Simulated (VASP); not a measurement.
# GaN in VASP: further runs

Runs on GaN. Level: r2SCAN. Tasks: single point.

All numbers are computed with VASP 6.6.1; they aren't measurements. Logs are shortened: lines on timing, memory, paths and dates and some standing lists are left out, and cuts for length are marked.

## (1) The cell of the first run

The cell holds a slab with vacuum, 2 atoms: a = 3.004 Å, b = 3.004 Å, c = 28.000 Å, α = 90.00°, β = 90.00°, γ = 120.00°.

## (2) Single point, r2SCAN

File POSCAR:

```
GaN
1.0
    3.0040000000      0.0000000000      0.0000000000
   -1.5020000000      2.6015403130      0.0000000000
    0.0000000000      0.0000000000     28.0000000000
Ga N
1 1
Direct
    0.3333333333      0.6666666667      0.5000000000
    0.6666666667      0.3333333333      0.5000000000
```

File INCAR.step1:

```
PREC = Accurate
ENCUT = 580
ISMEAR = 0
SIGMA = 0.02
LREAL = F
LASPH = T
NELM = 120
LDIPOL = T
IDIPOL = 3
DIPOL = 0.5 0.5 0.500
NBANDS = 16
GGA = PE
ALGO = Normal
EDIFF = 1E-5
LWAVE = T
LCHARG = F
GGA_COMPAT = F
NELMDL = -8
```

File INCAR.step2:

```
PREC = Accurate
ENCUT = 580
EDIFF = 1E-6
ISMEAR = 0
SIGMA = 0.02
LREAL = F
LASPH = T
NELM = 120
ALGO = Normal
ISIF = 2
LWAVE = F
LCHARG = F
LDIPOL = T
IDIPOL = 3
DIPOL = 0.5 0.5 0.500
METAGGA = R2SCAN
LMIXTAU = T
NBANDS = 16
ISTART = 1
GGA_COMPAT = F
```

File KPOINTS:

```
Automatic mesh
0
Gamma
  9 9 1
```

Potentials or basis: VASP PAW PBE potentials, release 64 (Ga_d, N).

Run with:

```bash
$ cat potpaw_PBE.64/Ga_d/POTCAR potpaw_PBE.64/N/POTCAR > POTCAR
$ cp INCAR.step1 INCAR
$ mpirun -np 1 vasp_std > vasp.out
$ cp INCAR.step2 INCAR
$ mpirun -np 1 vasp_std > vasp.out
```

OUTCAR:

```text
PREC = Accurate
   ENCUT = 580
   EDIFF = 1E-6
   ISMEAR = 0
   LREAL = F
   LASPH = T
   NELM = 120
   ISIF = 2
   METAGGA = R2SCAN
   ISTART = 1

 ion  position               nearest neighbor table
   1  0.333  0.667  0.500-   2 1.73   2 1.73   2 1.73
   2  0.667  0.333  0.500-   1 1.73   1 1.73   1 1.73

  LATTYP: Found a hexagonal cell.
 ALAT       =     3.0040000000
 C/A-ratio  =     9.3209054594

  Lattice vectors:

 A1 = (   3.0040000000,   0.0000000000,   0.0000000000)
 A2 = (  -1.5020000000,   2.6015403130,   0.0000000000)
 A3 = (   0.0000000000,   0.0000000000,  28.0000000000)

Analysis of symmetry for initial positions (statically):
=====================================================================
 Subroutine PRICEL returns:
 Original cell was already a primitive cell.

 Routine SETGRP: Setting up the symmetry group for a
 hexagonal supercell.

 Subroutine GETGRP returns: Found 12 space group operations
 (whereof 12 operations were pure point group operations)
 out of a pool of 24 trial point group operations.

The static configuration has the point symmetry D_3h.

Analysis of symmetry for dynamics (positions and initial velocities):
=====================================================================
 Subroutine PRICEL returns:
 Original cell was already a primitive cell.

 Routine SETGRP: Setting up the symmetry group for a
 hexagonal supercell.

 Subroutine GETGRP returns: Found 12 space group operations
 (whereof 12 operations were pure point group operations)
 out of a pool of 24 trial point group operations.

The dynamic configuration has the point symmetry D_3h.

 Subroutine INISYM returns: Found 12 space group operations
 (whereof 12 operations are pure point group operations),
 and found     1 'primitive' translations

----------------------------------------------------------------------------------------

                                     Primitive cell

  volume of cell :     218.8208

  direct lattice vectors                    reciprocal lattice vectors
     3.004000000  0.000000000  0.000000000     0.332889481  0.192193831  0.000000000
    -1.502000000  2.601540313  0.000000000     0.000000000  0.384387663  0.000000000
     0.000000000  0.000000000 28.000000000     0.000000000  0.000000000  0.035714286

  length of vectors
     3.004000000  3.004000000 28.000000000     0.384387663  0.384387663  0.035714286

  position of ions in fractional coordinates (direct lattice)
     0.333333333  0.666666667  0.500000000
     0.666666667  0.333333333  0.500000000

  ion indices of the primitive-cell ions
   primitive index   ion index
                 1           1
                 2           2

----------------------------------------------------------------------------------------

 KPOINTS: Automatic mesh

Automatic generation of k-mesh.
 Grid dimensions read from file:
 generate k-points for:    9    9    1

 Generating k-lattice:

  Cartesian coordinates                     Fractional coordinates (reciprocal lattice)
     0.036987720  0.021354870  0.000000000     0.111111111 -0.000000000  0.000000000
     0.000000000  0.042709740  0.000000000     0.000000000  0.111111111  0.000000000
     0.000000000  0.000000000  0.035714286     0.000000000  0.000000000  1.000000000

  Length of vectors
     0.042709740  0.042709740  0.035714286

  Shift w.r.t. Gamma in fractional coordinates (k-lattice)
     0.000000000  0.000000000  0.000000000

 Subroutine IBZKPT returns following result:
 ===========================================

 Found     12 irreducible k-points:

 Following reciprocal coordinates:
            Coordinates               Weight
  0.000000  0.000000  0.000000      1.000000
  0.111111  0.000000  0.000000      6.000000
  0.222222  0.000000  0.000000      6.000000
  0.333333  0.000000  0.000000      6.000000
  0.444444  0.000000  0.000000      6.000000
  0.111111  0.111111  0.000000      6.000000
  0.222222  0.111111  0.000000     12.000000
  0.333333  0.111111  0.000000     12.000000
  0.444444  0.111111  0.000000      6.000000
  0.222222  0.222222  0.000000      6.000000
  0.333333  0.222222  0.000000     12.000000
  0.333333  0.333333  0.000000      2.000000
   k-points           NKPTS =     12   k-points in BZ     NKDIM =     12   number of bands    NBANDS=     16
   number of dos      NEDOS =    301   number of ions     NIONS =      2
   total plane-waves  NPLWV = 129024
   dimension x,y,z NGX =    24 NGY =   24 NGZ =  224
   dimension x,y,z NGXF=    48 NGYF=   48 NGZF=  448
   ions per type =               1   1
   NGX,Y,Z   is equivalent  to a cutoff of  13.28, 13.28, 13.30 a.u.
   NGXF,Y,Z  is equivalent  to a cutoff of  26.56, 26.56, 26.60 a.u.
 SYSTEM =  unknown system
   PREC   = accura    normal or accurate (medium, high low for compatibility)
   ISTART =      1    job   : 0-new  1-cont  2-samecut
   ICHARG =      0    charge: 1-file 2-atom 10-const
   ISPIN  =      1    spin polarized calculation?
   LNONCOLLINEAR =      F non collinear calculations
   LSORBIT =      F    spin-orbit coupling
   LASPH  =      T    aspherical Exc in radial PAW
   ENCUT  =  580.0 eV  42.63 Ry    6.53 a.u.   5.90  5.90 54.98*2*pi/ulx,y,z
   NELM   =    120;   NELMIN=  2; NELMDL=  0     # of ELM steps
   EDIFF  = 0.1E-05   stopping-criterion for ELM
   LREAL  =      F    real-space projection
   EDIFFG = 0.1E-04   stopping-criterion for IOM
   NSW    =      0    number of steps for IOM
   IBRION =     -1    ionic relax: 0-MD 1-quasi-New 2-CG
   NFREE  =      0    steps in history (QN), initial steepest desc. (CG)
   ISIF   =      2    stress and relaxation
   ISYM   =      2    0-nonsym 1-usesym 2-fastsym
   POTIM  = 0.5000    time-step for ionic-motion
   TEBEG  =    0.0;   TEEND  =   0.0 temperature during run
   PSTRESS=    0.0 pullay stress
   NELECT =      18.0000    total number of electrons
   NUPDOWN=      -1.0000    fix difference up-down
   EMIN   =  10.00;   EMAX   =-10.00  energy-range for DOS
   EFERMI =   0.00;   METHOD = LEGACY
   ISMEAR =     0;   SIGMA  =   0.02  broadening in eV -4-tet -1-fermi 0-gaus
   EFERMI_NEDOS =   21; number of points for ismear=-14 and -15
   IALGO  =     38    algorithm
   IMIX   =      4    mixing-type and parameters
     AMIX     =   0.40;   BMIX     =  1.00
     AMIX_MAG =   1.60;   BMIX_MAG =  1.00
  volume/ion in A,a.u.               =     109.41       738.34
  Fermi-wavevector in a.u.,A,eV,Ry     =   0.711983  1.345452  6.897058  0.506919
  Thomas-Fermi vector in A             =   1.799238
   LORBIT       =      0    0 simple, 1 ext, 2 COOP (PROOUT), +10 PAW based schemes
   METAGGA = R2SCAN    functional components
   LHFCALC =     F    Hartree Fock is set to
   AEXX    =    0.0000 exact exchange contribution
   IVDW    =     0    specifies the selected vdW correction
   LEPSILON=     F    determine dielectric tensor
   LRPA    =     F    only Hartree local field effects (RPA)
 non-spin polarized calculation
 Gauss-broadening in eV      SIGMA  =   0.02
  energy-cutoff  :      580.00
  volume of cell :      218.82
 maximum number of plane-waves:      6976
 NGX is ok and might be reduce to    24
   NGX = 11   NGY = 11   NGZ =109

 number of electron      18.0000008 magnetization

 dipolmoment           0.000000      0.000000      0.000000 electrons x Angstroem

 Free energy of the ion-electron system (eV)
  ---------------------------------------------------
  ext. energy  EPLUGINS =         0.00000000
  ---------------------------------------------------
  free energy    TOTEN  =       -20.50177436 eV

  energy without entropy =      -20.50177436  energy(sigma->0) =      -20.50177436

 E-fermi :  -3.9001     XC(G=0):  -1.6345

 val. band max:       -4.0457975682   @ k =   0.0000   0.0000   0.0000
 cond. band min:      -0.8928251105   @ k =   0.0000   0.0000   0.0000
 fundamental gap:      3.1529724577
 Fermi energy:        -3.9001050941

 k-point     1 :       0.0000    0.0000    0.0000
  band No.  band energies     occupation
      1     -21.3380      2.00000
      2     -17.9835      2.00000
      3     -17.9835      2.00000
      4     -17.3452      2.00000
      5     -17.3452      2.00000
      6     -16.7877      2.00000
[... 8 lines left out ...]
     15       2.3213      0.00000
     16       2.4308      0.00000

 k-point     2 :       0.1111    0.0000    0.0000
  band No.  band energies     occupation
      1     -21.1992      2.00000
      2     -17.9750      2.00000
      3     -17.9213      2.00000
      4     -17.3771      2.00000
      5     -17.3493      2.00000
      6     -16.7399      2.00000
[... 8 lines left out ...]
     15       2.6649      0.00000
     16       2.6667      0.00000

 k-point     3 :       0.2222    0.0000    0.0000
  band No.  band energies     occupation
      1     -20.8505      2.00000
      2     -17.9155      2.00000
      3     -17.7576      2.00000
      4     -17.4544      2.00000
      5     -17.3596      2.00000
      6     -16.5787      2.00000
[... 8 lines left out ...]
     15       3.3153      0.00000
     16       3.5430      0.00000

 k-point     4 :       0.3333    0.0000    0.0000
  band No.  band energies     occupation
      1     -20.4804      2.00000
      2     -17.7691      2.00000
      3     -17.5592      2.00000
      4     -17.5372      2.00000
      5     -17.3714      2.00000
      6     -16.2381      2.00000
[... 8 lines left out ...]
     15       4.3441      0.00000
     16       4.6051      0.00000

 k-point     5 :       0.4444    0.0000    0.0000
  band No.  band energies     occupation
      1     -20.2723      2.00000
      2     -17.6340      2.00000
      3     -17.5885      2.00000
      4     -17.4215      2.00000
      5     -17.3791      2.00000
      6     -15.7695      2.00000
[... 8 lines left out ...]
     15       5.9530      0.00000
     16       6.0615      0.00000

 k-point     6 :       0.1111    0.1111    0.0000
  band No.  band energies     occupation
      1     -20.9546      2.00000
      2     -17.9518      2.00000
      3     -17.7979      2.00000
      4     -17.4294      2.00000
      5     -17.3586      2.00000
      6     -16.6343      2.00000
[... 8 lines left out ...]
     15       3.1085      0.00000
     16       3.2940      0.00000

 k-point     7 :       0.2222    0.1111    0.0000
  band No.  band energies     occupation
      1     -20.5936      2.00000
      2     -17.8675      2.00000
      3     -17.6009      2.00000
      4     -17.5038      2.00000
      5     -17.3747      2.00000
      6     -16.3685      2.00000
[... 8 lines left out ...]
     15       3.9321      0.00000
     16       4.3826      0.00000

 k-point     8 :       0.3333    0.1111    0.0000
  band No.  band energies     occupation
      1     -20.3111      2.00000
      2     -17.7259      2.00000
      3     -17.5651      2.00000
      4     -17.4441      2.00000
      5     -17.3891      2.00000
      6     -15.8850      2.00000
[... 8 lines left out ...]
     15       5.2792      0.00000
     16       5.4615      0.00000

 k-point     9 :       0.4444    0.1111    0.0000
  band No.  band energies     occupation
      1     -20.2140      2.00000
      2     -17.6502      2.00000
      3     -17.5884      2.00000
      4     -17.3948      2.00000
      5     -17.3932      2.00000
      6     -15.5442      2.00000
[... 8 lines left out ...]
     15       6.8488      0.00000
     16       6.9361      0.00000

 k-point    10 :       0.2222    0.2222    0.0000
  band No.  band energies     occupation
      1     -20.3233      2.00000
      2     -17.7931      2.00000
      3     -17.5471      2.00000
      4     -17.4458      2.00000
      5     -17.4019      2.00000
      6     -15.9094      2.00000
[... 8 lines left out ...]
     15       5.0736      0.00000
     16       5.7124      0.00000

 k-point    11 :       0.3333    0.2222    0.0000
  band No.  band energies     occupation
      1     -20.1667      2.00000
      2     -17.7047      2.00000
      3     -17.5700      2.00000
      4     -17.4236      2.00000
      5     -17.3941      2.00000
      6     -15.3638      2.00000
[... 8 lines left out ...]
     15       6.5172      0.00000
     16       6.8212      0.00000

 k-point    12 :       0.3333    0.3333    0.0000
  band No.  band energies     occupation
      1     -20.1110      2.00000
      2     -17.6891      2.00000
      3     -17.5646      2.00000
      4     -17.4444      2.00000
      5     -17.3964      2.00000
      6     -15.0889      2.00000
[... 8 lines left out ...]
     15       8.2155      0.00000
     16       8.4576      0.00000

------------------------ aborting loop because EDIFF is reached ----------------------------------------

 vacuum level on the upper side and lower side of the slab       (xc-potential included)         0.003         0.003

  FORCE on cell =-STRESS in cart. coord.  units (eV):
  Direction    XX          YY          ZZ          XY          YZ          ZX
  --------------------------------------------------------------------------------------
  -------------------------------------------------------------------------------------
  Total        8.4930431      8.4930431     -0.0125117      0.0000000      0.0000000      0.0000000
  in kB       62.1849643     62.1849643     -0.0916092      0.0000000      0.0000000      0.0000000
  external PRESSURE =      41.4261065 kB  Pullay stress =       0.0000000 kB

 VOLUME and BASIS-vectors are now :
 -----------------------------------------------------------------------------
  energy-cutoff  :      580.00
  volume of cell :      218.82
      direct lattice vectors                 reciprocal lattice vectors
     3.004000000  0.000000000  0.000000000     0.332889481  0.192193831  0.000000000
    -1.502000000  2.601540313  0.000000000     0.000000000  0.384387663  0.000000000
     0.000000000  0.000000000 28.000000000     0.000000000  0.000000000  0.035714286

 POSITION                                       TOTAL-FORCE (eV/Angst)
 -----------------------------------------------------------------------------------
     -0.00000      1.73436     14.00000         0.000000     -0.000000      0.000000
      1.50200      0.86718     14.00000        -0.000000      0.000000      0.000000
 -----------------------------------------------------------------------------------
    total drift:                                0.000001     -0.000001     -0.000000

  FREE ENERGIE OF THE ION-ELECTRON SYSTEM (eV)
  ---------------------------------------------------
  free  energy   TOTEN  =       -20.5017743599 eV

  energy  without entropy=      -20.5017743599  energy(sigma->0) =      -20.50177436

 vacuum level on the upper side and lower side of the slab         1.025         1.025
```

Wall time 4.5 min (1 thread of Intel Xeon 8481C, shared host); peak memory 0.42 GiB.

What came out:

```
Free energy            : -20.5018 eV
Band gap on the k mesh : 3.15 eV
```

Levels at points of the mesh, in eV from the valence-band top:
```
           k point  band 7  band 8  band 9  band 10  band 11  band 12
(0.00, 0.00, 0.00)   -3.70    0.00    0.00     3.15     4.91     5.12
```

Caveat: the PAW data sets were made with another functional, which shifts forces and pressure a little.

(Continued in part 2 of 2.)
